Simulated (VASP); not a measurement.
MgSe, 2 atoms in the cell. The structure is orthorhombic, space group Imm2 (No. 44). Conventional cell: a = 4.159 Å, b = 4.240 Å, c = 5.996 Å, α = 90.00°, β = 90.00°, γ = 90.00°. Mg (site symmetry mm2) has 4 Se at 2.58 Å within 3.4 Å. Se (site symmetry mm2) has 4 Mg at 2.58 Å within 3.4 Å.  This cell differs from its parent crystal: strained cell.

* Program: VASP 6.6.1
* Task: single point
* Functional: PBEsol
* Potentials or basis: VASP PAW PBE potentials, release 64 (Mg, Se)
* Cutoff: 600 eV
* k mesh: 6 × 6 × 6
* Occupations: gaussian, width 0.02 eV
* Spin: no spin polarisation
* Dipole correction: no
* Further INCAR settings: ALGO = Normal; EDIFF = 1e-06; NBANDS = 11

Potentials or basis: VASP PAW PBE potentials, release 64 (Mg, Se).

The run is started by

```bash
$ cat potpaw_PBE.64/Mg/POTCAR potpaw_PBE.64/Se/POTCAR > POTCAR
$ mpirun -np 1 vasp_std > vasp.out
```

Hardware: 1 thread of AMD EPYC 7R43 64-Core Processor (Zen 3), with other jobs on the host.

How long does it take, and how much memory?

It took 35 s on 1 thread of AMD EPYC 7R43 64-Core Processor (Zen 3), with other jobs on the host, peak memory 0.18 GiB. Counts: scf iterations 12, k points 46.
